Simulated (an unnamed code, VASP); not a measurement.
**Two plane-wave programs on MgO**

POSCAR

```
MgO
1.0
    0.0000000000      2.1351500000      2.1351500000
    2.1351500000      0.0000000000      2.1351500000
    2.1351500000      2.1351500000      0.0000000000
Mg O
1 1
Direct
    0.0000000000      0.0000000000      0.0000000000
    0.5234175585      0.4765824415      0.4765824415
```

File INCAR.step1:

```
ALGO = Normal
EDIFF = 1E-5
ENCUT = 920
GGA = PE
GGA_COMPAT = F
ISMEAR = 0
LASPH = T
LCHARG = F
LREAL = F
LWAVE = T
NBANDS = 15
NELM = 120
PREC = Accurate
SIGMA = 0.05
```

File INCAR.step2:

```
ALGO = Normal
EDIFF = 1E-6
ENCUT = 920
GGA_COMPAT = F
ISIF = 2
ISMEAR = 0
ISTART = 1
LASPH = T
LCHARG = F
LMIXTAU = T
LREAL = F
LWAVE = F
METAGGA = R2SCAN
NBANDS = 15
NELM = 120
PREC = Accurate
SIGMA = 0.05
```

KPOINTS

```
k-points
0
Gamma
  10 10 10
```

Input for the unnamed code:

```yaml
crystal:
  lattice:
    - [0.0, 2.13515, 2.13515]
    - [2.13515, 0.0, 2.13515]
    - [2.13515, 2.13515, 0.0]
  atoms:
    - { symbol: Mg, position: [0.0, 0.0, 0.0] }
    - { symbol: O, position: [0.5234175585, 0.4765824415, 0.4765824415] }
basis:
  ecutwfc: 500
kpoints:
  mp_grid: { grid: [10, 10, 10] }
hamiltonian:
  xc: r2scan
scf:
  occupations: { method: gaussian, width: 0.05 }
output:
  forces: true
  stress: true
  eigenvalues: true
```

Alike in both runs: task single point; functional r2SCAN; k mesh 10 × 10 × 10; occupations gaussian, width 0.05 eV; no spin polarisation.

|  | VASP | unnamed code |
| --- | --- | --- |
| version | VASP 6.6.1 | unnamed code |
| potentials or method | VASP PAW PBE potentials, release 64 (Mg_sv, O) | scalar-relativistic, plane waves, PAW |
| plane-wave cutoff (eV) | 920 | 500 |
| valence electrons in the cell | 16 | 16 |

The unnamed code gave:

* gap on the k mesh at the Fermi level (eV): 5.22
* least direct gap on the mesh (eV): 5.22
* pressure (GPa): -6.2
* traceless stress, the component that is largest in VASP (GPa): 2.06
* rms of the force components (eV/Å): 0.278

Task: What did VASP give for the same quantities?

Result: gap on the k mesh at the Fermi level (eV): 5.24; least direct gap on the mesh (eV): 5.24; pressure (GPa): -5.6; traceless stress, the component that is largest in VASP (GPa): 2.10; rms of the force components (eV/Å): 0.291.

VASP's potentials were made for PBE, not for r2SCAN. Atom by atom the forces differ by 0.013 eV/Å (rms over components). With one functional, cell and mesh, what is left measures potentials, basis and numerics.

Time and hardware:

- unnamed code: 9.1 s of wall time on 1 thread of an Intel Xeon at 2.5 GHz (Skylake/Cascade Lake), started by `dft run input.yaml --threads 1 --pin off --max-ram 2560MiB --backend cpu --events-out ev --progress --plain --runs-dir out`.

Each run was timed once on a host shared with other jobs, which can slow it. A time includes anything else that the run computed. The unnamed code was a development build.
